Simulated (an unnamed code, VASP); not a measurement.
## LiCl in VASP and in the unnamed code

POSCAR

```
LiCl
1.0
    0.0000000000      2.6327181023      2.5049970087
    2.6327181023      0.0000000000      2.5049970087
    2.6327181023      2.6327181023      0.0000000000
Li Cl
1 1
Direct
    0.0000000000      0.0000000000      0.0000000000
    0.5000000000      0.5000000000      0.5000000000
```

INCAR.step1

```
SYSTEM = LiCl
PREC = Accurate ; ENCUT = 520
EDIFF = 1E-5 ; ISMEAR = 0
SIGMA = 0.01 ; LREAL = .FALSE.
LASPH = .TRUE. ; NELM = 60
ALGO = Normal ; ISIF = 2
LWAVE = .TRUE. ; NBANDS = 12
GGA = PE
```

INCAR.step2

```
SYSTEM = LiCl
PREC = Accurate ; ENCUT = 520
EDIFF = 1E-6 ; ISMEAR = 0
SIGMA = 0.01 ; LREAL = .FALSE.
LASPH = .TRUE. ; NELM = 60
ALGO = Normal ; ISIF = 2
LWAVE = .FALSE. ; LCHARG = .TRUE.
GGA = PE ; LHFCALC = .TRUE.
HFSCREEN = 0.2079 ; PRECFOCK = Normal
LELF = .TRUE. ; LVHAR = .TRUE.
NBANDS = 12 ; ISTART = 1
```

File KPOINTS:

```
regular mesh
0
G
  6 6 6
  0 0 0
```

Input for the unnamed code:

```yaml
crystal:
  lattice:
    - [0.0, 2.6327181023, 2.5049970087]
    - [2.6327181023, 0.0, 2.5049970087]
    - [2.6327181023, 2.6327181023, 0.0]
  atoms:
    - { symbol: Li, position: [0.0, 0.0, 0.0] }
    - { symbol: Cl, position: [0.5, 0.5, 0.5] }
kpoints:
  mp_grid: { grid: [6, 6, 6] }
  band_path:
    path:
      - [0.0, 0.0, 0.0]
      - [0.5, 0.0, 0.5]
      - [0.625, 0.25, 0.625]
      - [0.375, 0.375, 0.75]
      - [0.5, 0.5, 0.5]
      - [0.5, 0.25, 0.75]
    npoints: 1
hamiltonian:
  xc: hse06
scf:
  occupations: { method: fixed }
  n_extra_bands: 4
output:
  forces: true
  stress: true
  eigenvalues: true
  write_density: true
  write_potential: true
  elf: true
  volumetric_format: npy
```

Change from the starting cell: epitaxial_xy strain +3.0%.

Alike in both runs: task single point; functional HSE06; k mesh 6 × 6 × 6; no spin polarisation.

|  | VASP | unnamed code |
| --- | --- | --- |
| version | VASP 6.6.1 | unnamed code |
| potentials or method | VASP PAW PBE potentials, release 64 (Li_sv, Cl) | plane waves, PAW |
| plane-wave cutoff (eV) | 520 | 420 |
| occupations | gaussian, width 0.01 eV | fixed |
| valence electrons in the cell | 10 | 10 |

```csv
,VASP,unnamed code,unnamed code less VASP
gap on the k mesh at the Fermi level (eV),7.51,7.51,-0.006
```

The unnamed code's warnings: stress exchange threshold loose, stress scf threshold loose.

Noted on VASP's run: the cutoff is under 1.25 times that of the potentials, so the pressure is a little rough.

Time and hardware:

- unnamed code: 14 s of wall time on 4 threads of an Arm Neoverse V1, started by `dft run input.yaml --threads 4 --pin off --max-ram 4608MiB --backend cpu --events-out ev --progress --plain --runs-dir out`.

Each run was timed once on a host shared with other jobs, which can slow it. A run may also have computed things that aren't shown. The unnamed code was a development build. These times show the scale of the cost.
